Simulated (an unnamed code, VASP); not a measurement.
# BaTiO3: VASP beside the unnamed code

File INCAR:

```
PREC     = Accurate       # precision mode
ENCUT    = 600            # plane-wave cutoff, eV
EDIFF    = 1E-6           # SCF threshold, eV
ISMEAR   = -1             # smearing method
SIGMA    = 0.05           # smearing width, eV
LREAL    = F              # projectors in reciprocal space
LASPH    = T              # aspherical terms in the spheres
NELM     = 60             # most SCF steps
ALGO     = Normal         # electronic algorithm
ISIF     = 3              # what is computed and relaxed
LWAVE    = F              # write WAVECAR
LCHARG   = F              # write CHGCAR
GGA      = B5             # functional
ALDAX    = 1.0          
AGGAX    = 1.0          
AGGAC    = 1.0          
ALDAC    = 0.0          
IVDW     = 12             # dispersion correction
VDW_S6   = 1.0          
VDW_S8   = 2.6996       
VDW_A1   = 0.4298       
VDW_A2   = 4.2359       
IBRION   = 2              # ionic algorithm
NSW      = 60             # ionic steps
EDIFFG   = -0.01          # ionic threshold
```

The input KPOINTS:

```
regular mesh
0
Gamma
  7 7 7
```

File POSCAR:

```
BaTiO3
1.0
    2.8276681600      1.6325549700      2.3177316100
   -2.8276681600      1.6325549700      2.3177316100
    0.0000000000     -3.2651099400      2.3177316100
Ba Ti O
1 1 3
Direct
    0.0334731600      0.9884685300      0.0018377600
    0.5061032600      0.5274847800      0.5372321600
    0.4862471500      0.4971470800      0.9711514600
    0.4740898700      0.9864150100      0.4720123700
    0.9787865600      0.4791845900      0.4964662400
```

The input input.yaml:

```yaml
crystal:
  lattice:
    - [2.82766816, 1.63255497, 2.31773161]
    - [-2.82766816, 1.63255497, 2.31773161]
    - [0.0, -3.26510994, 2.31773161]
  atoms:
    - { symbol: Ba, position: [0.03347316, 0.98846853, 0.00183776] }
    - { symbol: Ti, position: [0.50610326, 0.52748478, 0.53723216] }
    - { symbol: O, position: [0.48624715, 0.49714708, 0.97115146] }
    - { symbol: O, position: [0.47408987, 0.98641501, 0.47201237] }
    - { symbol: O, position: [0.97878656, 0.47918459, 0.49646624] }
hamiltonian:
  xc: blyp
  pseudopotentials: { kind: paw }
  dispersion: d3bj
kpoints:
  mp_grid: { grid: [7, 7, 7] }
scf:
  occupations: { method: fermi_dirac, width: 0.05 }
output:
  forces: true
  stress: true
  eigenvalues: true
  write_density: true
  write_potential: true
  elf: true
  volumetric_format: npy
relax:
  f_tol: 0.01
  max_steps: 40
  cell: { stress_tol: 0.05 }
```

Alike in both runs: task relaxation of cell and atoms; functional BLYP; dispersion D3(BJ); k mesh 7 × 7 × 7; occupations fermi-dirac, width 0.05 eV; no spin polarisation.

|  | VASP | unnamed code |
| --- | --- | --- |
| version | VASP 6.6.1 | unnamed code |
| potentials or method | VASP PAW PBE potentials, release 64 (Ba_sv, Ti_sv, O) | unnamed-code PAW |
| plane-wave cutoff (eV) | 600 | 420 |
| valence electrons in the cell | 40 | 40 |

The unnamed code gave:

```
gap on the k mesh at the Fermi level, each at its own relaxed structure (eV)  : 2.50
relaxed volume (Å³/atom)                                                      : 13.06
relaxed length of the cell vector where the two differ most in proportion (Å) : 4.027
```

Question: What did VASP give for the same quantities?

Answer: gap on the k mesh at the Fermi level, each at its own relaxed structure (eV): 2.35; relaxed volume (Å³/atom): 13.20; relaxed length of the cell vector where the two differ most in proportion (Å): 4.055.

VASP's potentials were made for PBE, not for BLYP.

Spin-orbit coupling is off throughout. Noted on the unnamed code's run: odd divisions of the mesh miss points on the zone boundary, where band edges often lie, so the gap on the mesh can be too wide; the plane-wave basis is chosen anew once the cell has moved, so the energies of steps on either side of that aren't comparable.

Time and hardware:

|  | VASP | unnamed code |
| --- | --- | --- |
| wall time | not given | 162 s |
| run on | 1 core | 2 threads |
| processor | Intel Xeon 8259CL | Arm Neoverse V2 |
| launch command | `mpirun -np 1 vasp_std > vasp.out` | `dft run input.yaml --threads 2 --pin off --max-ram 5632MiB --backend cpu --events-out ev --progress --plain --runs-dir out` |

Each time is that of a single run on a host shared with other jobs, which can slow it. The unnamed code's time covers its whole relaxation, of 9 steps. The unnamed code was a development build. These times show the scale of the cost.
